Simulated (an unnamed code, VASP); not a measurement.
CdTe: VASP beside the unnamed code

```
Cd Te
1.0
     0.00000    3.10723    3.10723
     3.10723    0.00000    3.10723
     3.10723    3.10723    0.00000
Cd Te
1 1
Direct
  0.00000 0.00000 0.00000
  0.25000 0.25000 0.25000
```

Alike in both runs: task relaxation of cell and atoms; functional r2SCAN; k mesh 11 × 11 × 11; occupations fermi-dirac, width 0.1 eV; no spin polarisation.

```csv
,VASP,unnamed code
version,VASP 6.6.1,unnamed code
potentials or method,"VASP PAW PBE potentials, release 64 (Cd, Te)","PAW with the unnamed code's default frozen-core files, scalar-relativistic"
plane-wave cutoff (eV),600,500
valence electrons in the cell,18,36
```

```tsv
	VASP	unnamed code	unnamed code less VASP
relaxed volume (Å³/atom)	35.31	35.21	-0.103
relaxed cell length with the largest relative difference (Å)	4.640	4.635	-0.0045
```

VASP's potentials were made for PBE, not for r2SCAN. VASP's potentials hold 18 valence electrons a cell and the unnamed code's 36, so a difference there can come from the potentials and not from the codes.

Neither program's run includes spin-orbit coupling. Noted on VASP's run: the volume moved by over 15 %.

Time and hardware:

|  | VASP | unnamed code |
| --- | --- | --- |
| wall time | not given | 87 s |
| run on | 1 core | 1 thread |
| processor | Intel Xeon 6975P-C (Granite Rapids) | Arm Neoverse V1 |
| launch command | `mpirun -np 1 vasp_std > vasp.out` | `dft run input.yaml --threads 1 --pin off --max-ram 2048MiB --backend cpu --events-out ev --progress --plain --runs-dir out` |

Each run was timed once on a shared host, so it is rough. The unnamed code's time covers its whole relaxation, of 5 steps. The unnamed code was a development build.
